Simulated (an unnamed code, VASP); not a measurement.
**One calculation of HfC5, two programs**

```
CELL_PARAMETERS angstrom
-2.20186 2.90922 3.21379
2.20186 -2.90922 3.21379
2.20186 2.90922 -3.21379
ATOMIC_POSITIONS crystal
Hf 0.50000 0.50000 0.00000
C 0.11287 0.50000 0.61287
C 0.88713 0.50000 0.38713
C 0.29349 0.79349 0.50000
C 0.70651 0.20651 0.50000
C 0.50000 0.00000 0.50000
```

Alike in both runs: functional PBE; k mesh 10 × 10 × 10; occupations gaussian, width 0.1 eV; no spin polarisation.

The unnamed code relaxed the structure, and its values are those at the end. VASP's run is a single point on that final structure, the one shown.

```csv
,VASP,unnamed code
version,VASP 6.6.1,unnamed code
potentials or method,"VASP PAW PBE potentials, release 64 (Hf_pv, C)","scalar-relativistic, plane waves, PAW"
plane-wave cutoff (eV),520,420
valence electrons in the cell,30,46
```

VASP gave:

| Quantity | Value |
| --- | --- |
| gap on the k mesh at the Fermi level (eV) | none |
| pressure (GPa) | -0.3 |
| rms of the force components (eV/Å) | 0.040 |

Which values does the unnamed code return?

gap on the k mesh at the Fermi level (eV): none; pressure (GPa): 0.0; rms of the force components (eV/Å): 0.000.

A gap of «none» marks a metal or a gap that the smearing closes. With one functional, cell and mesh, what is left measures potentials, basis and numerics. VASP's potentials hold 30 valence electrons a cell and the unnamed code's 46, so a difference there can come from the potentials and not from the codes.

Spin-orbit coupling is off throughout.

How long it took:

|  | unnamed code | VASP |
| --- | --- | --- |
| wall time | 81 s | not given |
| run on | 1 thread | 1 core |
| processor | Intel Xeon Platinum 8488C (Sapphire Rapids) | AMD EPYC 9R45 (Zen 5) |
| launch command | `dft run input.yaml --threads 1 --pin off --max-ram 2560MiB --backend cpu --events-out ev --progress --plain --runs-dir out` | `mpirun -np 1 vasp_std > vasp.out` |

Each time is that of a single run on a shared host, so it is rough. The unnamed code's time covers its whole relaxation, of 6 steps. The unnamed code was a development build.
